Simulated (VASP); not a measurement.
Set up this calculation in VASP 6.6.1, as the native input.

| Quantity | Value |
| --- | --- |
| Task | single point |
| Functional | PBE |
| Dispersion | D3(BJ) |
| Potentials or basis | VASP PAW PBE potentials, release 64 (Al, N) |
| Cutoff | 520 eV |
| k mesh | 9 × 9 × 1 |
| Occupations | gaussian, width 0.05 eV |
| Spin | no spin polarisation |
| Dipole correction | yes |
| Further INCAR settings | ALGO = Normal; EDIFF = 1e-06; NBANDS = 16; NELMDL = -8 |

The structure of AlN lies in POSCAR:

```
AlN
1.0
    3.1210850460      0.0000000000      0.0000000000
   -1.5605425230      2.7029389372      0.0000000000
    0.0000000000      0.0000000000     17.5000000000
Al N
2 2
Direct
    0.3333333333      0.6666666667      0.2571428571
    0.5000000000      1.3333333333      0.5057142857
    0.6666666667      0.3333333333      0.2571428571
    0.8333333333      1.0000000000      0.5057142857
```

This cell differs from its parent crystal: layers slid over each other.

These files were run (other wordings do the same):

INCAR

```
PREC = Accurate
ENCUT = 520
EDIFF = 1E-6
ISMEAR = 0
SIGMA = 0.05
LREAL = F
LASPH = T
NELM = 120
ALGO = Normal
ISIF = 2
LWAVE = F
LCHARG = F
LDIPOL = T
IDIPOL = 3
DIPOL = 0.5 0.5 0.381
GGA = PE
IVDW = 12
NBANDS = 16
GGA_COMPAT = F
NELMDL = -8
```

KPOINTS

```
regular mesh
0
Gamma
  9 9 1
```

Potentials or basis: VASP PAW PBE potentials, release 64 (Al, N).

Run with:

```bash
$ cat potpaw_PBE.64/Al/POTCAR potpaw_PBE.64/N/POTCAR > POTCAR
$ mpirun -np 1 vasp_std > vasp.out
```

It gave:

```
Largest force              : 0.095 eV/Å
Band gap on the k mesh     : 2.52 eV (least direct gap 3.24 eV)
Dispersion energy per atom : -0.117 eV
```

Caveat: the cell differs from its parent crystal (layers slid over each other).

Run time: 110 s on 1 thread of Intel(R) Xeon(R) Processor (Emerald Rapids), with other jobs on the host, peak memory 0.3 GiB.
